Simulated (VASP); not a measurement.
# FePt in VASP: settings compared

FePt is run at these levels: LDA, PBE; tasks: single point.

Everything below comes from runs of VASP 6.6.1. Logs are shortened: lines on timing, memory, paths and dates and some standing lists are left out, and cuts for length are marked.

### 1 The cell of the first run

The structure is tetragonal, space group P4/mmm (No. 123). Conventional cell: a = 2.734 Å, b = 2.734 Å, c = 3.753 Å, α = 90.00°, β = 90.00°, γ = 90.00°. Within 3.6 Å of Fe (site symmetry 4/mmm) lie 8 Pt at 2.69 Å and 4 Fe at 2.73 Å. Pt (site symmetry 4/mmm) has 8 Fe at 2.69 Å and 4 Pt at 2.73 Å within 3.6 Å.

### 2 Single point, LDA, collinear spin, ferromagnetic start

The input, INCAR:

```
SYSTEM = FePt
  PREC = Accurate
  ENCUT = 520
  EDIFF = 1E-6
  ISMEAR = 0
  SIGMA = 0.05
  LREAL = .False.
  LASPH = .True.
  NELM = 150
  ALGO = Fast
  ISIF = 2
  LWAVE = .False.
  LCHARG = .False.
  ISPIN = 2
  MAGMOM = 3.29 0
  LORBIT = 11
  LMAXMIX = 4
  NBANDS = 20
```

The input, KPOINTS:

```
Automatic mesh
0
Gamma
  12 12 10
  0 0 0
```

The input, POSCAR:

```
FePt
1.0
    2.7341813276      0.0000000000      0.0000000000
    0.0000000000      2.7341813276      0.0000000000
    0.0000000000      0.0000000000      3.7532883631
Fe Pt
1 1
Direct
    0.5000000000      0.5000000000      0.5000000000
    0.0000000000      0.0000000000      0.0000000000
```

Potentials or basis: VASP PAW LDA potentials, release 64 (Fe, Pt).

Started as:

```sh
cat potpaw_LDA.64/Fe/POTCAR potpaw_LDA.64/Pt/POTCAR > POTCAR
mpirun -np 1 vasp_std > vasp.out
```

OUTCAR:

```text
SYSTEM = FePt
   PREC = Accurate
   ENCUT = 520
   EDIFF = 1E-6
   ISMEAR = 0
   LREAL = .False.
   LASPH = .True.
   NELM = 150
   ISIF = 2
   ISPIN = 2
   LORBIT = 11

 ion  position               nearest neighbor table
   1  0.500  0.500  0.500-   2 2.69   2 2.69   2 2.69   2 2.69   2 2.69   2 2.69   2 2.69   2 2.69

   2  0.000  0.000  0.000-   1 2.69   1 2.69   1 2.69   1 2.69   1 2.69   1 2.69   1 2.69   1 2.69

  LATTYP: Found a simple tetragonal cell.
 ALAT       =     2.7341813276
 C/A-ratio  =     1.3727284014

  Lattice vectors:

 A1 = (   2.7341813276,   0.0000000000,   0.0000000000)
 A2 = (   0.0000000000,   2.7341813276,   0.0000000000)
 A3 = (   0.0000000000,   0.0000000000,   3.7532883631)

Analysis of symmetry for initial positions (statically):
=====================================================================
 Subroutine PRICEL returns:
 Original cell was already a primitive cell.

 Routine SETGRP: Setting up the symmetry group for a
 simple tetragonal supercell.

 Subroutine GETGRP returns: Found 16 space group operations
 (whereof 16 operations were pure point group operations)
 out of a pool of 16 trial point group operations.

The static configuration has the point symmetry D_4h.

Analysis of symmetry for dynamics (positions and initial velocities):
=====================================================================
 Subroutine PRICEL returns:
 Original cell was already a primitive cell.

 Routine SETGRP: Setting up the symmetry group for a
 simple tetragonal supercell.

 Subroutine GETGRP returns: Found 16 space group operations
 (whereof 16 operations were pure point group operations)
 out of a pool of 16 trial point group operations.

The dynamic configuration has the point symmetry D_4h.

Analysis of structural, dynamic, and magnetic symmetry:
=====================================================================
 Subroutine PRICEL returns:
 Original cell was already a primitive cell.

 Routine SETGRP: Setting up the symmetry group for a
 simple tetragonal supercell.

 Subroutine GETGRP returns: Found 16 space group operations
 (whereof 16 operations were pure point group operations)
 out of a pool of 16 trial point group operations.

The overall configuration has the point symmetry D_4h.

 Subroutine INISYM returns: Found 16 space group operations
 (whereof 16 operations are pure point group operations),
 and found     1 'primitive' translations

[... 116 lines left out ...]
  Fermi-wavevector in a.u.,A,eV,Ry     =   1.411920  2.668142 27.123467  1.993519
  Thomas-Fermi vector in A             =   2.533722
   LORBIT       =     11    0 simple, 1 ext, 2 COOP (PROOUT), +10 PAW based schemes
   GGA     = CA    functional components
   LHFCALC =     F    Hartree Fock is set to
   AEXX    =    0.0000 exact exchange contribution
   IVDW    =     0    specifies the selected vdW correction
   LEPSILON=     F    determine dielectric tensor
   LRPA    =     F    only Hartree local field effects (RPA)
 spin polarized calculation
 RMM-DIIS sequential band-by-band and
 Gauss-broadening in eV      SIGMA  =   0.05
  energy-cutoff  :      520.00
  volume of cell :       28.06
 maximum number of plane-waves:       784
   NGX = 11   NGY = 11   NGZ = 13

 number of electron      17.9999991 magnetization       3.1936251

 Free energy of the ion-electron system (eV)
  ---------------------------------------------------
  ext. energy  EPLUGINS =         0.00000000
  ---------------------------------------------------
  free energy    TOTEN  =       -16.89965606 eV

  energy without entropy =      -16.89722802  energy(sigma->0) =      -16.89844204

 E-fermi :   8.2014     XC(G=0): -13.2137

 val. band max:        8.2004248230   @ k =   0.4167   0.3333   0.0000
 cond. band min:       8.2037400280   @ k =   0.1667   0.0833   0.0000
 fundamental gap:      0.0033152050
 Fermi energy:         8.2013730660

 spin component 1

 k-point     1 :       0.0000    0.0000    0.0000
  band No.  band energies     occupation
      1      -1.2018      1.00000
      2       2.1001      1.00000
      3       2.2163      1.00000
      4       4.9947      1.00000
      5       4.9947      1.00000
      6       5.5122      1.00000
[... 541 lines left out ...]
     19      28.7904      0.00000
     20      28.9434      0.00000

 [... further k-points ...]

 spin component 2

 k-point     1 :       0.0000    0.0000    0.0000
  band No.  band energies     occupation
      1      -0.9740      1.00000
      2       2.5541      1.00000
      3       2.6168      1.00000
      4       5.9298      1.00000
      5       5.9298      1.00000
      6       7.4860      1.00000
[... 541 lines left out ...]
     19      29.1935      0.00000
     20      29.4583      0.00000

 [... further k-points ...]

------------------------ aborting loop because EDIFF is reached ----------------------------------------

  FORCE on cell =-STRESS in cart. coord.  units (eV):
  Direction    XX          YY          ZZ          XY          YZ          ZX
  --------------------------------------------------------------------------------------
  -------------------------------------------------------------------------------------
  Total       -2.8795949     -2.8795949     -2.6194152      0.0000000      0.0000000     -0.0000000
  in kB     -164.4278651   -164.4278651   -149.5713333      0.0000000      0.0000000     -0.0000000
  external PRESSURE =    -159.4756878 kB  Pullay stress =       0.0000000 kB

 VOLUME and BASIS-vectors are now :
 -----------------------------------------------------------------------------
  energy-cutoff  :      520.00
  volume of cell :       28.06
      direct lattice vectors                 reciprocal lattice vectors
     2.734181328  0.000000000  0.000000000     0.365740191  0.000000000  0.000000000
     0.000000000  2.734181328  0.000000000     0.000000000  0.365740191  0.000000000
     0.000000000  0.000000000  3.753288363     0.000000000  0.000000000  0.266433032

 POSITION                                       TOTAL-FORCE (eV/Angst)
 -----------------------------------------------------------------------------------
      1.36709      1.36709      1.87664         0.000000      0.000000      0.000000
      0.00000      0.00000      0.00000         0.000000      0.000000      0.000000
 -----------------------------------------------------------------------------------
    total drift:                               -0.000000      0.000000      0.000000

  FREE ENERGIE OF THE ION-ELECTRON SYSTEM (eV)
  ---------------------------------------------------
  free  energy   TOTEN  =       -16.8996560646 eV

  energy  without entropy=      -16.8972280179  energy(sigma->0) =      -16.89844204

 total charge

# of ion       s       p       d       tot
------------------------------------------
    1        0.405   0.435   6.144   6.984
    2        0.704   0.637   8.040   9.381
--------------------------------------------------
tot          1.109   1.072  14.184  16.365

 magnetization (x)

# of ion       s       p       d       tot
------------------------------------------
    1        0.002  -0.002   2.815   2.815
    2       -0.023  -0.052   0.406   0.332
--------------------------------------------------
tot         -0.021  -0.054   3.222   3.147
```

Run time: 2.5 min. Hardware: 1 thread of Intel Xeon 6975P-C (Granite Rapids), shared host; peak memory 0.25 GiB.

What came out:

- Free energy: -16.8997 eV
- Pressure: -15.9 GPa
- Net moment: 3.19 μB per cell
- Site moments: Fe +2.81; Pt +0.33 μB
- Valence electrons inside the program's atomic spheres: Fe 6.98; Pt 9.38

Levels at points of the mesh, in eV from the Fermi level:
Spin up:
```
           k point  band 8  band 9  band 10  band 11  band 12  band 13  band 14  band 15
(0.00, 0.00, 0.00)   -1.64   -0.38    -0.22    -0.22     2.25     9.61    11.65    11.65
(0.50, 0.00, 0.00)   -2.17   -1.84    -1.52     0.37     2.07    10.40    10.46    12.35
(0.50, 0.50, 0.00)   -0.28   -0.28     0.62     1.69     1.69     7.59     9.99    10.84
(0.00, 0.00, 0.50)   -2.04   -2.01    -2.01    -1.50    -0.73    15.62    15.70    16.09
(0.50, 0.00, 0.50)   -0.64   -0.48    -0.40    -0.34    -0.26     4.70     6.77    16.19
(0.50, 0.50, 0.50)   -1.66   -0.79     0.62     6.85     6.85     7.71     8.35     8.43
```
Spin down:
```
           k point  band 6  band 7  band 8  band 9  band 10  band 11
(0.00, 0.00, 0.00)   -0.72   -0.71    0.47    1.51     1.64     1.64
(0.50, 0.00, 0.00)   -1.30   -1.12   -0.88    0.39     0.69     2.35
(0.50, 0.50, 0.00)    1.14    1.51    1.71    1.71     1.78     1.96
(0.00, 0.00, 0.50)   -1.81   -1.28   -0.51    0.06     0.45     0.45
(0.50, 0.00, 0.50)   -0.44   -0.20   -0.20    0.88     1.45     1.48
(0.50, 0.50, 0.50)   -1.28   -1.28    0.65    0.90     1.78     7.59
```

Caveat: the cell stands under tension; spin-orbit coupling is left out, which moves the levels of the heavy elements.

### 3 Single point, PBE, collinear spin, ferromagnetic start (atom 1 (Fe) moved 0.02 Å along z)

The input, INCAR:

```
PREC = Accurate ; ENCUT = 520
EDIFF = 1E-6 ; ISMEAR = 0
SIGMA = 0.05 ; LREAL = False
LASPH = True ; NELM = 150
ALGO = Normal ; ISIF = 2
LWAVE = False ; LCHARG = False
ISPIN = 2 ; MAGMOM = 3.29 0
LORBIT = 11 ; LMAXMIX = 4
GGA = PE ; NBANDS = 20
```

The input, KPOINTS:

```
regular mesh
0
Gamma
  12 12 10
```

Changes to POSCAR since step 2:

```diff
@@ -8,3 +8,3 @@
 Direct
-    0.5000000000      0.5000000000      0.5000000000
+    0.5000000000      0.5000000000      0.5053286606
     0.0000000000      0.0000000000      0.0000000000
```

Potentials or basis: VASP PAW PBE potentials, release 64 (Fe, Pt).

Started as:

```sh
cat potpaw_PBE.64/Fe/POTCAR potpaw_PBE.64/Pt/POTCAR > POTCAR
mpirun -np 1 vasp_std > vasp.out
```

It took 2.1 min on 1 thread of Intel Xeon 6975P-C (Granite Rapids), shared host; peak memory 0.26 GiB.

The run converged. Its results:

| Item | Value |
| --- | --- |
| Free energy | -14.8000 eV |
| Pressure | -0.4 GPa |
| Largest force | 0.163 eV/Å |
| Net moment | 3.31 μB per cell |
| Site moments | Fe +2.95; Pt +0.34 μB |
| Valence electrons inside the program's atomic spheres | Fe 6.95; Pt 9.40 |

Forces on the atoms (eV/Å):
```
Fe   0.000  0.000 -0.163
Pt   0.000  0.000  0.163
```

Stress tensor (GPa, compression positive):
```
-0.47  0.00  0.00
 0.00 -0.47  0.00
 0.00  0.00 -0.30
```

Levels at points of the mesh, in eV from the Fermi level:
Spin up:
| k point | band 9 | band 10 | band 11 | band 12 | band 13 | band 14 |
| --- | --- | --- | --- | --- | --- | --- |
| (0.00, 0.00, 0.00) | -0.52 | -0.42 | -0.42 | 2.23 | 9.49 | 11.64 |
| (0.50, 0.00, 0.00) | -2.15 | -1.57 | 0.12 | 2.01 | 10.31 | 10.38 |
| (0.50, 0.50, 0.00) | -0.52 | 0.56 | 1.66 | 1.66 | 7.49 | 9.86 |
| (0.00, 0.00, 0.50) | -2.08 | -2.08 | -1.88 | -0.80 | 15.54 | 15.63 |
| (0.50, 0.00, 0.50) | -0.54 | -0.54 | -0.43 | -0.42 | 4.60 | 6.65 |
| (0.50, 0.50, 0.50) | -1.09 | 0.56 | 6.79 | 6.79 | 7.61 | 8.27 |
Spin down:
```csv
k point,band 6,band 7,band 8,band 9,band 10,band 11
"(0.00, 0.00, 0.00)",-0.76,-0.71,0.59,1.67,1.67,1.70
"(0.50, 0.00, 0.00)",-1.32,-1.11,-0.82,0.59,0.74,2.35
"(0.50, 0.50, 0.00)",1.25,1.65,1.72,1.73,1.73,1.79
"(0.00, 0.00, 0.50)",-1.83,-1.35,-0.54,0.21,0.49,0.49
"(0.50, 0.00, 0.50)",-0.43,-0.40,-0.33,0.92,1.49,1.58
"(0.50, 0.50, 0.50)",-1.29,-1.28,0.81,0.95,1.73,7.50
```

Caveat: the cell differs from its parent crystal (atom 1 (Fe) moved 0.02 Å along z); spin-orbit coupling is left out, which moves the levels of the heavy elements.

### 4 Single point, PBE, collinear spin, ferromagnetic start (atom 2 (Pt) moved 0.02 Å along z)

The input, INCAR:

```
  PREC = Accurate
  ENCUT = 520
  EDIFF = 1E-7
  ISMEAR = 0
  SIGMA = 0.05
  LREAL = F
  LASPH = T
  NELM = 150
  ALGO = Fast
  ISIF = 2
  LWAVE = F
  LCHARG = F
  ISPIN = 2
  MAGMOM = 3.29 0
  LORBIT = 11
  LMAXMIX = 4
  GGA = PE
  NBANDS = 20
```

The input, KPOINTS:

```
Automatic mesh
0
Gamma
  12 12 10
```

The input, POSCAR:

```
FePt
1.0
    2.7341813276      0.0000000000      0.0000000000
    0.0000000000      2.7341813276      0.0000000000
    0.0000000000      0.0000000000      3.7532883631
Fe Pt
1 1
Direct
    0.5000000000      0.5000000000      0.5000000000
    0.0000000000      0.0000000000      0.0053286606
```

Started as:

```sh
cat potpaw_PBE.64/Fe/POTCAR potpaw_PBE.64/Pt/POTCAR > POTCAR
mpirun -np 1 vasp_std > vasp.out
```

Wall time 2.3 min (1 thread of Intel Xeon 6975P-C (Granite Rapids), shared host); peak memory 0.26 GiB.

Results (log left out):

```yaml
Free_energy: -14.8000 eV
Pressure: -0.4 GPa
Largest_force: 0.163 eV/Å
Net_moment: 3.31 μB per cell
Site_moments: Fe +2.95; Pt +0.34 μB
Valence_electrons_inside_the_program's_atomic_spheres: Fe 6.95; Pt 9.40
```

Forces in eV/Å, atoms in the order of the input:
```
Fe   0.000  0.000  0.163
Pt   0.000  0.000 -0.163
```

Stress tensor (GPa, compression positive):
```
-0.43  0.00  0.00
 0.00 -0.43  0.00
 0.00  0.00 -0.27
```

Levels at points of the mesh, in eV from the Fermi level:
Spin up:
```
           k point  band 7  band 8  band 9  band 10  band 11  band 12  band 13  band 14  band 15  band 16
(0.00, 0.00, 0.00)   -2.12   -1.95   -0.52    -0.42    -0.42     2.23     9.49    11.64    11.64    17.19
(0.50, 0.00, 0.00)   -2.61   -2.53   -2.15    -1.57     0.12     2.01    10.31    10.38    12.30    13.06
(0.50, 0.50, 0.00)   -0.56   -0.52   -0.52     0.56     1.66     1.66     7.49     9.86    10.80    12.26
(0.00, 0.00, 0.50)   -2.33   -2.33   -2.08    -2.08    -1.88    -0.80    15.54    15.63    16.09    16.09
(0.50, 0.00, 0.50)   -1.24   -0.88   -0.54    -0.54    -0.43    -0.42     4.61     6.65    16.18    16.52
(0.50, 0.50, 0.50)   -2.35   -1.73   -1.09     0.56     6.79     6.79     7.61     8.27     8.37     8.41
```
Spin down:
| k point | band 6 | band 7 | band 8 | band 9 | band 10 | band 11 |
| --- | --- | --- | --- | --- | --- | --- |
| (0.00, 0.00, 0.00) | -0.76 | -0.71 | 0.59 | 1.67 | 1.67 | 1.70 |
| (0.50, 0.00, 0.00) | -1.32 | -1.11 | -0.82 | 0.59 | 0.74 | 2.35 |
| (0.50, 0.50, 0.00) | 1.25 | 1.65 | 1.72 | 1.73 | 1.73 | 1.79 |
| (0.00, 0.00, 0.50) | -1.83 | -1.35 | -0.54 | 0.21 | 0.49 | 0.49 |
| (0.50, 0.00, 0.50) | -0.43 | -0.40 | -0.33 | 0.92 | 1.49 | 1.58 |
| (0.50, 0.50, 0.50) | -1.29 | -1.29 | 0.81 | 0.95 | 1.73 | 7.50 |

Caveat: the cell differs from its parent crystal (atom 2 (Pt) moved 0.02 Å along z); spin-orbit coupling is left out, which moves the levels of the heavy elements.

### 5 Single point, PBE, collinear spin, ferromagnetic start (14.31 Å³/atom)

This run uses another cell than the first one, of 14.31 Å³/atom.

The input, INCAR:

```
SYSTEM = FePt
  PREC = Accurate
  ENCUT = 520
  EDIFF = 1E-6
  ISMEAR = 0
  SIGMA = 0.05
  LREAL = .False.
  LASPH = .True.
  NELM = 150
  ALGO = Normal
  ISIF = 2
  LWAVE = .False.
  LCHARG = .False.
  ISPIN = 2
  MAGMOM = 3.29 0
  LORBIT = 11
  LMAXMIX = 4
  GGA = PE
  NBANDS = 20
```

The input, KPOINTS:

```
regular mesh
0
Gamma
  12 12 10
  0 0 0
```

The input, POSCAR:

```
FePt
1.0
    2.7522890164      0.0000000000      0.0000000000
    0.0000000000      2.7522890164      0.0000000000
    0.0000000000      0.0000000000      3.7781453018
Fe Pt
1 1
Direct
    0.5000000000      0.5000000000      0.5000000000
    0.0000000000      0.0000000000      0.0000000000
```

Started as:

```sh
cat potpaw_PBE.64/Fe/POTCAR potpaw_PBE.64/Pt/POTCAR > POTCAR
mpirun -np 1 vasp_std > vasp.out
```

It took 2.5 min on 1 thread of Intel Xeon 6975P-C (Granite Rapids), shared host; peak memory 0.26 GiB.

Results (log left out):

```
Free energy                                           : -14.7942 eV
Pressure                                              : -4.0 GPa
Net moment                                            : 3.37 μB per cell
Site moments                                          : Fe +3.01; Pt +0.35 μB
Valence electrons inside the program's atomic spheres : Fe 6.91; Pt 9.36
```

Stress tensor (GPa, compression positive):
```
-4.01  0.00  0.00
 0.00 -4.01  0.00
 0.00  0.00 -3.85
```

Levels at points of the mesh, in eV from the Fermi level:
Spin up:
| k point | band 7 | band 8 | band 9 | band 10 | band 11 | band 12 | band 13 | band 14 | band 15 | band 16 |
| --- | --- | --- | --- | --- | --- | --- | --- | --- | --- | --- |
| (0.00, 0.00, 0.00) | -2.16 | -1.99 | -0.54 | -0.48 | -0.48 | 2.20 | 9.24 | 11.50 | 11.50 | 17.13 |
| (0.50, 0.00, 0.00) | -2.57 | -2.54 | -2.21 | -1.56 | 0.03 | 1.93 | 10.18 | 10.21 | 12.05 | 12.80 |
| (0.50, 0.50, 0.00) | -0.61 | -0.60 | -0.60 | 0.51 | 1.65 | 1.65 | 7.29 | 9.61 | 10.68 | 12.12 |
| (0.00, 0.00, 0.50) | -2.37 | -2.37 | -2.05 | -2.05 | -1.94 | -0.80 | 15.42 | 15.49 | 15.90 | 15.90 |
| (0.50, 0.00, 0.50) | -1.32 | -0.93 | -0.59 | -0.51 | -0.47 | -0.40 | 4.44 | 6.44 | 16.13 | 16.45 |
| (0.50, 0.50, 0.50) | -2.40 | -1.71 | -1.18 | 0.52 | 6.67 | 6.67 | 7.45 | 8.13 | 8.15 | 8.24 |
Spin down:
```csv
k point,band 5,band 6,band 7,band 8,band 9,band 10
"(0.00, 0.00, 0.00)",-2.22,-0.73,-0.70,0.59,1.63,1.63
"(0.50, 0.00, 0.00)",-2.31,-1.29,-1.07,-0.77,0.59,0.74
"(0.50, 0.50, 0.00)",0.91,1.21,1.63,1.69,1.69,1.69
"(0.00, 0.00, 0.50)",-1.79,-1.79,-1.29,-0.53,0.24,0.49
"(0.50, 0.00, 0.50)",-2.09,-0.41,-0.36,-0.30,0.89,1.45
"(0.50, 0.50, 0.50)",-1.43,-1.24,-1.24,0.82,0.91,1.69
```

Caveat: the cell stands under tension; spin-orbit coupling is left out, which moves the levels of the heavy elements.

### 6 Overview

```csv
level,potentials or basis,cell,gap on the mesh (eV),pressure (GPa),moment (μB)
LDA,"VASP PAW LDA potentials, release 64 (Fe, Pt)","a = 2.734, b = 2.734, c = 3.753 Å, 2 atoms, atomic positions A",none,-15.9,3.19
PBE,"VASP PAW PBE potentials, release 64 (Fe, Pt)","a = 2.734, b = 2.734, c = 3.753 Å, 2 atoms, atomic positions B",none,-0.4,3.31
PBE,"VASP PAW PBE potentials, release 64 (Fe, Pt)","a = 2.752, b = 2.752, c = 3.778 Å, 2 atoms, atomic positions A",none,-4.0,3.37
```

Alike in all rows: task single point; spin collinear, ferromagnetic start; k mesh 12 × 12 × 10; cutoff (eV) 520; smearing gaussian 0.05 eV.

Caveats: spin-orbit coupling is left out, which moves the levels of the heavy elements; the cell stands under tension (at least some runs).

Total energies depend on the potentials used, so only differences within one code and one set of settings carry meaning.
